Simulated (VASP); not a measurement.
Input of a VASP 6.6.1 run:

File INCAR:

```
PREC = Accurate
ENCUT = 520
EDIFF = 1E-6
ISMEAR = 0
SIGMA = 0.05
LREAL = False
LASPH = True
NELM = 100
ALGO = Normal
ISIF = 2
LWAVE = False
LCHARG = False
GGA = PE
NBANDS = 10
```

KPOINTS

```
Automatic mesh
0
Gamma
  14 14 14
```

Contents of POSCAR:

```
Na
1.0
   -2.1410000000      2.1410000000      2.1410000000
    2.1410000000     -2.1410000000      2.1410000000
    2.1410000000      2.1410000000     -2.1410000000
Na
1
Direct
    0.0000000000      0.0000000000      0.0000000000
```

Potentials or basis: VASP PAW PBE potentials, release 64 (Na_pv).

The run is started by

```sh
$ cat potpaw_PBE.64/Na_pv/POTCAR > POTCAR
$ mpirun -np 1 vasp_std > vasp.out
```

(1) What does it give for the band gap on the k mesh?

(2) Predict the pressure.

## Answers

(1) zero (an odd number of electrons rules out a gap without spin polarisation).

(2) -0.4 GPa.

The PBE single point behind this needed 13 s of wall time on one MPI rank of Intel Xeon Platinum 8488C (Sapphire Rapids). The host was shared, so the time is rough.
